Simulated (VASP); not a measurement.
# Al3B2N (Cmmm) in VASP: further runs

Runs on Al3B2N. Level: PBE. Tasks: single point, relaxation of cell and atoms.

Program: VASP 6.6.1. These are calculated values, not measurements. Logs are shortened: lines on timing, memory, paths and dates and some standing lists are left out, and cuts for length are marked.

## (1) The cell of the first run

It takes space group Cmmm (No. 65, orthorhombic). The conventional cell has a = 6.901 Å, b = 7.138 Å, c = 3.084 Å, α = 90.00°, β = 90.00°, γ = 90.00°. Al (site symmetry mmm) has 2 B at 2.21 Å and 10 Al at 2.92 to 3.08 Å within 3.1 Å. Al (site symmetry 2/m) has 4 B at 2.35 Å and 6 Al at 2.92 to 3.08 Å and 4 N at 2.92 Å within 3.1 Å. B (site symmetry m2m) has 1 N at 1.36 Å within 1.8 Å. N (site symmetry mmm) has 2 B at 1.36 Å within 1.8 Å.

The cell was generated, and may not be a known phase.

## (2) Single point, PBE, collinear spin, ferromagnetic start

Input file INCAR:

```
PREC = Accurate ; ENCUT = 520
EDIFF = 1E-6 ; ISMEAR = 0
SIGMA = 0.1 ; LREAL = F
LASPH = T ; NELM = 150
ALGO = Normal ; ISIF = 2
LWAVE = F ; LCHARG = T
ISPIN = 2 ; MAGMOM = 0 0 0 0 0 1
LORBIT = 11 ; GGA = PE
LELF = T ; LVHAR = T
NBANDS = 23
```

Input file KPOINTS:

```
regular mesh
0
Gamma
  4 4 6
```

Input file POSCAR:

```
Al3B2N
1.0
    3.4502733449     -3.5691082023      0.0000000000
    3.4502733449      3.5691082023      0.0000000000
    0.0000000000      0.0000000000      3.0840600163
Al B N
3 2 1
Direct
    0.0000000000      0.0000000000      0.0000000000
    0.5000000000      0.0000000000      0.5000000000
    0.0000000000      0.5000000000      0.5000000000
    0.3100407104      0.6899592896      0.0000000000
    0.6899592896      0.3100407104      0.0000000000
    0.5000000000      0.5000000000      0.0000000000
```

Potentials or basis: VASP PAW PBE potentials, release 64 (Al, B, N).

Command:

```sh
$ cat potpaw_PBE.64/Al/POTCAR potpaw_PBE.64/B/POTCAR potpaw_PBE.64/N/POTCAR > POTCAR
$ mpirun -np 1 vasp_std > vasp.out
```

OUTCAR:

```text
PREC = Accurate
   ENCUT = 520
   EDIFF = 1E-6
   ISMEAR = 0
   LREAL = F
   LASPH = T
   NELM = 150
   ISIF = 2
   ISPIN = 2
   LORBIT = 11
   GGA = PE

 ion  position               nearest neighbor table
   1  0.000  0.000  0.000-   4 2.21   5 2.21   2 2.92   3 2.92   2 2.92   3 2.92   3 2.92   3 2.92
                             2 2.92   2 2.92
   2  0.500  0.000  0.500-   4 2.35   5 2.35   4 2.35   5 2.35   1 2.92   1 2.92   1 2.92   1 2.92

   3  0.000  0.500  0.500-   4 2.35   5 2.35   4 2.35   5 2.35   1 2.92   1 2.92   1 2.92   1 2.92

   4  0.310  0.690  0.000-   6 1.36   1 2.21   3 2.35   2 2.35   2 2.35   3 2.35
   5  0.690  0.310  0.000-   6 1.36   1 2.21   3 2.35   2 2.35   2 2.35   3 2.35
   6  0.500  0.500  0.000-   4 1.36   5 1.36

  LATTYP: Found a base centered orthorhombic cell.
 ALAT       =     6.9005466898
 B/A-ratio  =     1.0344421573
 C/A-ratio  =     0.4469298093

  Lattice vectors:

 A1 = (   3.4502733449,  -3.5691082023,   0.0000000000)
 A2 = (   3.4502733449,   3.5691082023,   0.0000000000)
 A3 = (   0.0000000000,   0.0000000000,   3.0840600163)

Analysis of symmetry for initial positions (statically):
=====================================================================
 Subroutine PRICEL returns:
 Original cell was already a primitive cell.

 Routine SETGRP: Setting up the symmetry group for a
 base centered orthorhombic supercell.

 Subroutine GETGRP returns: Found  8 space group operations
 (whereof  8 operations were pure point group operations)
 out of a pool of  8 trial point group operations.

The static configuration has the point symmetry D_2h.

Analysis of symmetry for dynamics (positions and initial velocities):
=====================================================================
 Subroutine PRICEL returns:
 Original cell was already a primitive cell.

 Routine SETGRP: Setting up the symmetry group for a
 base centered orthorhombic supercell.

 Subroutine GETGRP returns: Found  8 space group operations
 (whereof  8 operations were pure point group operations)
 out of a pool of  8 trial point group operations.

The dynamic configuration has the point symmetry D_2h.

Analysis of structural, dynamic, and magnetic symmetry:
=====================================================================
 Subroutine PRICEL returns:
 Original cell was already a primitive cell.

 Routine SETGRP: Setting up the symmetry group for a
 base centered orthorhombic supercell.

 Subroutine GETGRP returns: Found  8 space group operations
 (whereof  8 operations were pure point group operations)
 out of a pool of  8 trial point group operations.

The overall configuration has the point symmetry D_2h.

 Subroutine INISYM returns: Found  8 space group operations
 (whereof  8 operations are pure point group operations),
 and found     1 'primitive' translations

----------------------------------------------------------------------------------------

                                     Primitive cell

  volume of cell :      75.9567

  direct lattice vectors                    reciprocal lattice vectors
     3.450273345 -3.569108202  0.000000000     0.144916054 -0.140091018  0.000000000
     3.450273345  3.569108202  0.000000000     0.144916054  0.140091018  0.000000000
     0.000000000  0.000000000  3.084060016     0.000000000  0.000000000  0.324247905

  length of vectors
     4.964163526  4.964163526  3.084060016     0.201559312  0.201559312  0.324247905

  position of ions in fractional coordinates (direct lattice)
     0.000000000  0.000000000  0.000000000
     0.500000000  0.000000000  0.500000000
     0.000000000  0.500000000  0.500000000
     0.310040710  0.689959290  0.000000000
     0.689959290  0.310040710  0.000000000
     0.500000000  0.500000000  0.000000000

  ion indices of the primitive-cell ions
   primitive index   ion index
                 1           1
                 2           2
                 3           3
                 4           4
                 5           5
                 6           6

[... 53 lines left out ...]
   k-points           NKPTS =     28   k-points in BZ     NKDIM =     28   number of bands    NBANDS=     23
   number of dos      NEDOS =    301   number of ions     NIONS =      6
   total plane-waves  NPLWV =  38400
   dimension x,y,z NGX =    40 NGY =   40 NGZ =   24
   dimension x,y,z NGXF=    80 NGYF=   80 NGZF=   48
   ions per type =               3   2   1
   NGX,Y,Z   is equivalent  to a cutoff of  13.40, 13.40, 12.94 a.u.
   NGXF,Y,Z  is equivalent  to a cutoff of  26.79, 26.79, 25.87 a.u.
 SYSTEM =  unknown system
   PREC   = accura    normal or accurate (medium, high low for compatibility)
   ISTART =      0    job   : 0-new  1-cont  2-samecut
   ICHARG =      2    charge: 1-file 2-atom 10-const
   ISPIN  =      2    spin polarized calculation?
   LNONCOLLINEAR =      F non collinear calculations
   LSORBIT =      F    spin-orbit coupling
   LASPH  =      T    aspherical Exc in radial PAW
   ENCUT  =  520.0 eV  38.22 Ry    6.18 a.u.   9.23  9.23  5.73*2*pi/ulx,y,z
   NELM   =    150;   NELMIN=  2; NELMDL= -5     # of ELM steps
   EDIFF  = 0.1E-05   stopping-criterion for ELM
   LREAL  =      F    real-space projection
   EDIFFG = 0.1E-04   stopping-criterion for IOM
   NSW    =      0    number of steps for IOM
   IBRION =     -1    ionic relax: 0-MD 1-quasi-New 2-CG
   NFREE  =      0    steps in history (QN), initial steepest desc. (CG)
   ISIF   =      2    stress and relaxation
   ISYM   =      2    0-nonsym 1-usesym 2-fastsym
   POTIM  = 0.5000    time-step for ionic-motion
   TEBEG  =    0.0;   TEEND  =   0.0 temperature during run
   PSTRESS=    0.0 pullay stress
   NELECT =      20.0000    total number of electrons
   NUPDOWN=      -1.0000    fix difference up-down
   EMIN   =  10.00;   EMAX   =-10.00  energy-range for DOS
   EFERMI =   0.00;   METHOD = LEGACY
   ISMEAR =     0;   SIGMA  =   0.10  broadening in eV -4-tet -1-fermi 0-gaus
   EFERMI_NEDOS =   21; number of points for ismear=-14 and -15
   IALGO  =     38    algorithm
   IMIX   =      4    mixing-type and parameters
     AMIX     =   0.40;   BMIX     =  1.00
     AMIX_MAG =   1.60;   BMIX_MAG =  1.00
  volume/ion in A,a.u.               =      12.66        85.43
  Fermi-wavevector in a.u.,A,eV,Ry     =   1.049291  1.982873 14.980186  1.101013
  Thomas-Fermi vector in A             =   2.184248
   LORBIT       =     11    0 simple, 1 ext, 2 COOP (PROOUT), +10 PAW based schemes
   GGA     = PE    functional components
   LHFCALC =     F    Hartree Fock is set to
   AEXX    =    0.0000 exact exchange contribution
   IVDW    =     0    specifies the selected vdW correction
   LEPSILON=     F    determine dielectric tensor
   LRPA    =     F    only Hartree local field effects (RPA)
 spin polarized calculation
 Gauss-broadening in eV      SIGMA  =   0.10
  energy-cutoff  :      520.00
  volume of cell :       75.96
 maximum number of plane-waves:      2058
 NGX is ok and might be reduce to    40

 number of electron      20.0000000 magnetization      -0.0010791

 number of electron      20.0000000 magnetization       0.0000067

 Free energy of the ion-electron system (eV)
  ---------------------------------------------------
  ext. energy  EPLUGINS =         0.00000000
  ---------------------------------------------------
  free energy    TOTEN  =       -31.52833753 eV

  energy without entropy =      -31.52115403  energy(sigma->0) =      -31.52474578

 E-fermi :   6.8081     XC(G=0): -10.3658

 val. band max:        6.7900329112   @ k =   0.5000   0.0000   0.5000
 cond. band min:       6.8470146658   @ k =   0.5000   0.5000   0.3333
 fundamental gap:      0.0569817546
 Fermi energy:         6.8080728063

 spin component 1

 k-point     1 :       0.0000    0.0000    0.0000
  band No.  band energies     occupation
      1     -10.7522      1.00000
      2      -3.6843      1.00000
      3      -3.4556      1.00000
      4       0.4896      1.00000
      5       0.7405      1.00000
      6       0.7994      1.00000
[... 589 lines left out ...]
     21      16.2890      0.00000
     22      16.2951      0.00000

 [... further k-points ...]

 spin component 2

 k-point     1 :       0.0000    0.0000    0.0000
  band No.  band energies     occupation
      1     -10.7521      1.00000
      2      -3.6842      1.00000
      3      -3.4556      1.00000
      4       0.4896      1.00000
      5       0.7405      1.00000
      6       0.7994      1.00000
[... 589 lines left out ...]
     21      16.2889      0.00000
     22      16.2950      0.00000

 [... further k-points ...]

 [bands above 22 left out]

------------------------ aborting loop because EDIFF is reached ----------------------------------------

  FORCE on cell =-STRESS in cart. coord.  units (eV):
  Direction    XX          YY          ZZ          XY          YZ          ZX
  --------------------------------------------------------------------------------------
  -------------------------------------------------------------------------------------
  Total        0.0282559     -0.1668434      0.0177606     -0.0000000      0.0000000      0.0000000
  in kB        0.5960097     -3.5192782      0.3746298     -0.0000000      0.0000000      0.0000000
  external PRESSURE =      -0.8495462 kB  Pullay stress =       0.0000000 kB

 VOLUME and BASIS-vectors are now :
 -----------------------------------------------------------------------------
  energy-cutoff  :      520.00
  volume of cell :       75.96
      direct lattice vectors                 reciprocal lattice vectors
     3.450273345 -3.569108202  0.000000000     0.144916054 -0.140091018  0.000000000
     3.450273345  3.569108202  0.000000000     0.144916054  0.140091018  0.000000000
     0.000000000  0.000000000  3.084060016     0.000000000  0.000000000  0.324247905

 POSITION                                       TOTAL-FORCE (eV/Angst)
 -----------------------------------------------------------------------------------
      0.00000      0.00000      0.00000        -0.000000      0.000000      0.000000
      1.72514     -1.78455      1.54203        -0.000000      0.000000      0.000000
      1.72514      1.78455      1.54203         0.000000      0.000000      0.000000
      3.45027      1.35597      0.00000        -0.000000      0.010025      0.000000
      3.45027     -1.35597      0.00000        -0.000000     -0.010025      0.000000
      3.45027      0.00000      0.00000        -0.000000      0.000000      0.000000
 -----------------------------------------------------------------------------------
    total drift:                                0.000000      0.000000     -0.000000

  FREE ENERGIE OF THE ION-ELECTRON SYSTEM (eV)
  ---------------------------------------------------
  free  energy   TOTEN  =       -31.5283375264 eV

  energy  without entropy=      -31.5211540328  energy(sigma->0) =      -31.52474578

 total charge

# of ion       s       p       d       tot
------------------------------------------
    1        0.391   0.337   0.000   0.728
    2        0.437   0.309   0.000   0.745
    3        0.437   0.309   0.000   0.745
    4        0.724   1.314   0.000   2.038
    5        0.724   1.314   0.000   2.038
    6        1.279   2.610   0.000   3.889
--------------------------------------------------
tot          3.992   6.192   0.000  10.184

 magnetization (x)

# of ion       s       p       d       tot
------------------------------------------
    1       -0.000  -0.000   0.000  -0.000
    2        0.000  -0.000   0.000  -0.000
    3        0.000  -0.000   0.000  -0.000
    4        0.000  -0.000   0.000   0.000
    5        0.000  -0.000   0.000   0.000
    6        0.000  -0.000   0.000  -0.000
--------------------------------------------------
tot          0.000  -0.000   0.000  -0.000
```

Run time: 50 s. Hardware: 1 thread of AMD EPYC 9R45 (Zen 5), shared host; peak memory 0.22 GiB.

What came out:

```
Free energy                                           : -31.5283 eV
Pressure                                              : -0.1 GPa
Largest force                                         : 0.010 eV/Å
Band gap on the k mesh                                : zero (filled and empty bands overlap)
Net moment                                            : 0.00 μB per cell
Valence electrons inside the program's atomic spheres : Al 0.73, 0.74 (each value once); B 2.04; N 3.89
```

Forces in eV/Å, atoms in the order of the input:
```
Al   0.000  0.000  0.000
Al   0.000  0.000  0.000
Al   0.000  0.000  0.000
B    0.000  0.010  0.000
B    0.000 -0.010  0.000
N    0.000  0.000  0.000
```

## (3) Relaxation of cell and atoms, PBE

Input file INCAR:

```
ALGO = Normal
EDIFF = 1E-6
EDIFFG = -0.01
ENCUT = 600
GGA = PE
IBRION = 2
ISIF = 3
ISMEAR = 0
LASPH = True
LCHARG = False
LREAL = False
LWAVE = False
NELM = 60
NSW = 100
PREC = Accurate
SIGMA = 0.1
```

Input file KPOINTS:

```
k-points
0
Gamma
  8 8 12
```

POSCAR is that of step 2.

Potentials or basis: VASP PAW PBE potentials, release 64 (Al, B, N).

Command:

```sh
$ cat potpaw_PBE.64/Al/POTCAR potpaw_PBE.64/B/POTCAR potpaw_PBE.64/N/POTCAR > POTCAR
$ mpirun -np 1 vasp_std > vasp.out
```

OUTCAR:

```text
EDIFF = 1E-6
   EDIFFG = -0.01
   ENCUT = 600
   GGA = PE
   IBRION = 2
   ISIF = 3
   ISMEAR = 0
   LASPH = True
   LREAL = False
   NELM = 60
   NSW = 100
   PREC = Accurate

 ion  position               nearest neighbor table
   1  0.000  0.000  0.000-   4 2.21   5 2.21   2 2.92   3 2.92   2 2.92   3 2.92   3 2.92   3 2.92
                             2 2.92   2 2.92
   2  0.500  0.000  0.500-   4 2.35   5 2.35   4 2.35   5 2.35   1 2.92   1 2.92   1 2.92   1 2.92

   3  0.000  0.500  0.500-   4 2.35   5 2.35   4 2.35   5 2.35   1 2.92   1 2.92   1 2.92   1 2.92

   4  0.310  0.690  0.000-   6 1.36   1 2.21   3 2.35   2 2.35   2 2.35   3 2.35
   5  0.690  0.310  0.000-   6 1.36   1 2.21   3 2.35   2 2.35   2 2.35   3 2.35
   6  0.500  0.500  0.000-   4 1.36   5 1.36

  LATTYP: Found a base centered orthorhombic cell.
 ALAT       =     6.9005466898
 B/A-ratio  =     1.0344421573
 C/A-ratio  =     0.4469298093

  Lattice vectors:

[... 415 lines left out ...]
      8       4.3899      2.00000
      9       4.8610      2.00000
     10       7.4410      0.00000
     11       9.3848      0.00000
     12       9.4591      0.00000
     13       9.9690      0.00000
     14      10.7654      0.00000
[... 377 lines left out ...]
      1     -10.6676      2.00000
      2      -4.1809      2.00000
      3      -2.6874      2.00000
      4      -0.5968      2.00000
      5       0.7369      2.00000
      6       2.0395      2.00000
      7       3.1511      2.00000
      8       3.8165      2.00000
      9       5.5153      2.00000
     10       8.1098      0.00000
     11       8.4451      0.00000
     12       8.7513      0.00000
     13      10.2373      0.00000
     14      10.6332      0.00000

 [... further k-points ...]

------------------------ aborting loop because EDIFF is reached ----------------------------------------

  FORCE on cell =-STRESS in cart. coord.  units (eV):
  Direction    XX          YY          ZZ          XY          YZ          ZX
  --------------------------------------------------------------------------------------
  -------------------------------------------------------------------------------------
  Total        0.0105708      0.0215939      0.0035509      0.0000000      0.0000000      0.0000000
  in kB        0.2255969      0.4608476      0.0757811      0.0000000      0.0000000      0.0000000
  external PRESSURE =       0.2540752 kB  Pullay stress =       0.0000000 kB
[... 21 lines left out ...]
  FREE ENERGIE OF THE ION-ELECTRON SYSTEM (eV)
  ---------------------------------------------------
  free  energy   TOTEN  =       -31.5726148088 eV

  energy  without entropy=      -31.5651920200  energy(sigma->0) =      -31.56890341

 reached required accuracy - stopping structural energy minimisation
```

CONTCAR:

```text
Al3B2N
   1.00000000000000
     3.4757640819358566   -3.6071761218785974    0.0000000000000000
     3.4757640819358566    3.6071761218785974    0.0000000000000000
     0.0000000000000000    0.0000000000000000    2.9938972631563496
  Al              B               N
     3     2     1
Direct
     0.0000000000000000    1.0000000000000000    0.0000000000000000
     0.5000000000000000    1.0000000000000000    0.5000000000000000
     0.0000000000000000    0.5000000000000000    0.5000000000000000
     0.3118859003833458    0.6881140996166542    0.0000000000000000
     0.6881140996166542    0.3118859003833458    0.0000000000000000
     0.5000000000000000    0.5000000000000000    0.0000000000000000

  0.00000000E+00  0.00000000E+00  0.00000000E+00
  0.00000000E+00  0.00000000E+00  0.00000000E+00
  0.00000000E+00  0.00000000E+00  0.00000000E+00
  0.00000000E+00  0.00000000E+00  0.00000000E+00
  0.00000000E+00  0.00000000E+00  0.00000000E+00
  0.00000000E+00  0.00000000E+00  0.00000000E+00
```

Wall time 7.3 min (1 thread of AMD EPYC 9R45 (Zen 5), shared host); peak memory 0.32 GiB.

Results:

- Free energy: -31.5726 eV
- Relaxed volume: 12.51 Å³/atom
- Relaxed cell: a = 5.009 Å, b = 5.009 Å, c = 2.994 Å, α = 90.00°, β = 90.00°, γ = 92.13°
- Space group after relaxing (to 0.1 Å): Cmmm (No. 65)
- Energy gained by relaxing: 5.0 meV/atom
- Ionic steps: 10
- Pressure after relaxing: 0.0 GPa
- Largest force after relaxing: 0.005 eV/Å
- Band gap on the k mesh: zero (bands 10 and 11 overlap by 2.79 eV)

Forces in eV/Å, atoms in the order of the input:
```
Al   0.000  0.000  0.000
Al   0.000  0.000  0.000
Al   0.000  0.000  0.000
B    0.000  0.005  0.000
B    0.000 -0.005  0.000
N    0.000  0.000  0.000
```

Step by step:
```tsv
step	energy change (eV)	largest force (eV/Å)	pressure (GPa)	volume (Å³)
1	0.0000	0.0172	-0.55	75.96
2	-0.0214	0.2312	-0.57	75.47
3	-0.0258	0.3784	-0.55	75.15
4	-0.0157	0.7228	2.12	74.34
5	-0.0293	0.0213	0.33	74.87
6	-0.0300	0.0009	0.07	75.06
7	-0.0301	0.0059	-0.03	75.13
8	-0.0301	0.0214	-0.05	75.11
9	-0.0301	0.0135	-0.04	75.12
10	-0.0301	0.0047	0.03	75.07
```

Final structure:
```xyz
6
Lattice="3.4758 -3.6072 0.0000 3.4758 3.6072 0.0000 0.0000 0.0000 2.9939" Properties=species:S:1:pos:R:3 pbc="T T T"
Al    3.4758    3.6072    0.0000
Al    5.2136    1.8036    1.4969
Al    1.7379    1.8036    1.4969
B     3.4758    1.3571    0.0000
B     3.4758   -1.3571    0.0000
N     3.4758    0.0000    0.0000
```

Levels at points of the mesh, in eV from the Fermi level:
| k point | band 7 | band 8 | band 9 | band 10 | band 11 | band 12 | band 13 | band 14 |
| --- | --- | --- | --- | --- | --- | --- | --- | --- |
| (0.00, 0.00, 0.00) | -3.59 | -2.64 | -2.17 | 0.41 | 2.35 | 2.43 | 2.94 | 3.73 |
| (0.50, 0.00, 0.00) | -3.54 | -2.69 | -1.29 | -0.50 | 1.80 | 3.55 | 4.22 | 4.60 |
| (0.50, 0.50, 0.00) | -3.44 | -2.29 | -1.36 | 1.68 | 2.44 | 2.56 | 2.59 | 4.15 |
| (0.00, 0.00, 0.50) | -4.08 | -4.06 | -3.65 | -0.64 | 0.23 | 0.69 | 1.99 | 2.01 |
| (0.50, 0.00, 0.50) | -4.79 | -2.25 | -1.92 | -1.27 | -0.06 | 0.17 | 0.87 | 2.07 |
| (0.50, 0.50, 0.50) | -5.46 | -4.04 | -2.96 | -0.74 | 0.30 | 0.53 | 1.80 | 4.81 |

The gap in the log of VASP goes by the Fermi energy; the results here count the filled bands.